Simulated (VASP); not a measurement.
# Be2C (Fm-3m) in VASP: a series of runs, part 2 of 2

VASP 6.6.1. The steps go on from the part before.

## (3) Single point, PBE

INCAR

```
  PREC = Accurate
  ENCUT = 600
  EDIFF = 1E-6
  ISMEAR = 0
  SIGMA = 0.01
  LREAL = F
  LASPH = T
  NELM = 120
  ALGO = Normal
  ISIF = 2
  LWAVE = F
  LCHARG = F
  GGA = PE
  NBANDS = 11
  GGA_COMPAT = F
```

KPOINTS

```
regular mesh
0
Gamma
  6 6 6
```

POSCAR

```
Be2C
1.0
    0.0000000000      2.1604856385      2.1604856385
    2.1604856385      0.0000000000      2.1604856385
    2.1604856385      2.1604856385      0.0000000000
C Be
1 2
Direct
    0.0000000000      0.0000000000      0.0000000000
    0.2500000000      0.2500000000      0.2500000000
    0.7500000000      0.7500000000      0.7500000000
```

Potentials or basis: VASP PAW PBE potentials, release 64 (C, Be).

Launch:

```console
$ cat potpaw_PBE.64/C/POTCAR potpaw_PBE.64/Be/POTCAR > POTCAR
$ mpirun -np 1 vasp_std > vasp.out
```

OUTCAR:

```text
PREC = Accurate
   ENCUT = 600
   EDIFF = 1E-6
   ISMEAR = 0
   LREAL = F
   LASPH = T
   NELM = 120
   ISIF = 2
   GGA = PE

 ion  position               nearest neighbor table
   1  0.000  0.000  0.000-   3 1.87   3 1.87   3 1.87   2 1.87   3 1.87   2 1.87   2 1.87   2 1.87

   2  0.250  0.250  0.250-   1 1.87   1 1.87   1 1.87   1 1.87   3 2.16   3 2.16   3 2.16   3 2.16
                             3 2.16   3 2.16
   3  0.750  0.750  0.750-   1 1.87   1 1.87   1 1.87   1 1.87   2 2.16   2 2.16   2 2.16   2 2.16
                             2 2.16   2 2.16

[... 409 lines left out ...]
  FORCE on cell =-STRESS in cart. coord.  units (eV):
  Direction    XX          YY          ZZ          XY          YZ          ZX
  --------------------------------------------------------------------------------------
  -------------------------------------------------------------------------------------
  Total        0.1626910      0.1626910      0.1626910     -0.0000000     -0.0000000      0.0000000
  in kB       12.9237909     12.9237909     12.9237909     -0.0000000     -0.0000000      0.0000000
  external PRESSURE =      12.9237909 kB  Pullay stress =       0.0000000 kB

 VOLUME and BASIS-vectors are now :
 -----------------------------------------------------------------------------
  energy-cutoff  :      600.00
  volume of cell :       20.17
      direct lattice vectors                 reciprocal lattice vectors
     0.000000000  2.160485638  2.160485638    -0.231429449  0.231429449  0.231429449
     2.160485638  0.000000000  2.160485638     0.231429449 -0.231429449  0.231429449
     2.160485638  2.160485638  0.000000000     0.231429449  0.231429449 -0.231429449

 POSITION                                       TOTAL-FORCE (eV/Angst)
 -----------------------------------------------------------------------------------
      0.00000      0.00000      0.00000        -0.000000      0.000000     -0.000000
      1.08024      1.08024      1.08024         0.000000      0.000000      0.000000
      3.24073      3.24073      3.24073        -0.000000     -0.000000     -0.000000
 -----------------------------------------------------------------------------------
    total drift:                               -0.000000     -0.000000      0.000000

  FREE ENERGIE OF THE ION-ELECTRON SYSTEM (eV)
  ---------------------------------------------------
  free  energy   TOTEN  =       -17.4504511404 eV

  energy  without entropy=      -17.4504511404  energy(sigma->0) =      -17.45045114
```

OSZICAR:

```text
N       E                     dE             d eps       ncg     rms          rms(c)
DAV:   1     0.730164025949E+01    0.73016E+01   -0.44133E+03   352   0.756E+02
DAV:   2    -0.176631456035E+02   -0.24965E+02   -0.23003E+02   480   0.129E+02
DAV:   3    -0.185615223866E+02   -0.89838E+00   -0.89509E+00   474   0.202E+01
DAV:   4    -0.185650891824E+02   -0.35668E-02   -0.35653E-02   405   0.145E+00
DAV:   5    -0.185651075819E+02   -0.18399E-04   -0.18399E-04   463   0.940E-02    0.536E+00
DAV:   6    -0.175130652328E+02    0.10520E+01   -0.30479E+00   376   0.836E+00    0.211E+00
DAV:   7    -0.174597301014E+02    0.53335E-01   -0.19653E-01   426   0.305E+00    0.127E+00
DAV:   8    -0.174507024546E+02    0.90276E-02   -0.11843E-02   379   0.123E+00    0.223E-01
DAV:   9    -0.174504529348E+02    0.24952E-03   -0.37821E-04   426   0.121E-01    0.122E-01
DAV:  10    -0.174504517121E+02    0.12227E-05   -0.18282E-04   409   0.897E-02    0.126E-02
DAV:  11    -0.174504512368E+02    0.47530E-06   -0.22595E-05   421   0.249E-02    0.285E-03
DAV:  12    -0.174504511404E+02    0.96418E-07   -0.87595E-07   221   0.672E-03
   1 F= -.17450451E+02 E0= -.17450451E+02  d E =-.301022E-56
```

stdout:

```text
POSCAR found type information on POSCAR C Be
 POSCAR found :  2 types and       3 ions
 scaLAPACK will be used
 LDA part: xc-table for (Slater+PW92), standard interpolation
 POSCAR, INCAR and KPOINTS ok, starting setup
 FFT: planning ... GRIDC
 FFT: planning ... GRID_SOFT
 FFT: planning ... GRID
 WAVECAR not read
 entering main loop
```

Wall time 4.1 s (1 thread of AMD EPYC 7R43 (Zen 3), shared host); peak memory 0.1 GiB.

Results:

* Free energy: -17.4505 eV
* Pressure: 1.3 GPa
* Band gap on the k mesh: 1.16 eV (least direct gap 4.14 eV)

Levels at points of the mesh, in eV from the valence-band top:
| k point | band 2 | band 3 | band 4 | band 5 | band 6 | band 7 |
| --- | --- | --- | --- | --- | --- | --- |
| (0.00, 0.00, 0.00) | 0.00 | 0.00 | 0.00 | 4.14 | 4.14 | 4.14 |
| (0.50, 0.00, 0.00) | -8.76 | -1.84 | -1.84 | 5.01 | 5.01 | 7.07 |
| (0.50, 0.50, 0.00) | -6.80 | -4.75 | -4.75 | 1.16 | 5.76 | 13.31 |

A k mesh can miss the band edges.

## (4) Single point, PBEsol

INCAR

```
PREC = Accurate
ENCUT = 600
EDIFF = 1E-6
ISMEAR = 0
SIGMA = 0.01
LREAL = False
LASPH = True
NELM = 120
ALGO = Normal
ISIF = 2
LWAVE = False
LCHARG = True
GGA = PS
LELF = True
LVHAR = True
NBANDS = 11
GGA_COMPAT = False
```

KPOINTS is that of step 3.

POSCAR is that of step 3.

Launch:

```console
$ cat potpaw_PBE.64/C/POTCAR potpaw_PBE.64/Be/POTCAR > POTCAR
$ mpirun -np 1 vasp_std > vasp.out
```

Run time: 4.6 s. Hardware: 1 thread of AMD EPYC 7R43 (Zen 3), shared host; peak memory 0.1 GiB.

It converged, with:

* Free energy: -18.4068 eV
* Pressure: -0.9 GPa
* Band gap on the k mesh: 1.06 eV (least direct gap 4.09 eV)

Levels at points of the mesh, in eV from the valence-band top:
| k point | band 2 | band 3 | band 4 | band 5 | band 6 | band 7 |
| --- | --- | --- | --- | --- | --- | --- |
| (0.00, 0.00, 0.00) | 0.00 | 0.00 | 0.00 | 4.09 | 4.09 | 4.09 |
| (0.50, 0.00, 0.00) | -8.81 | -1.85 | -1.85 | 4.95 | 4.95 | 7.07 |
| (0.50, 0.50, 0.00) | -6.81 | -4.78 | -4.78 | 1.06 | 5.76 | 13.27 |

Caveat: the PAW data sets were made with another functional, which shifts forces and pressure a little. A k mesh can miss the band edges.

## (5) The runs side by side

| level | k mesh | gap on the mesh (eV) | pressure (GPa) |
| --- | --- | --- | --- |
| PBE | 4 × 4 × 4 | 1.13 | 1.4 |
| PBE | 6 × 6 × 6 | 1.16 | 1.3 |
| PBEsol | 6 × 6 × 6 | 1.06 | -0.9 |

Alike in all rows: task single point; potentials or basis VASP PAW PBE potentials, release 64 (C, Be); no spin polarisation; cell as given; cutoff (eV) 600; smearing gaussian 0.01 eV.

Caveats: some runs use coarse meshes; the PAW data sets were made with another functional, which shifts forces and pressure a little (at least some runs).

Total energies depend on the potentials used, so only differences within one code and one set of settings carry meaning.
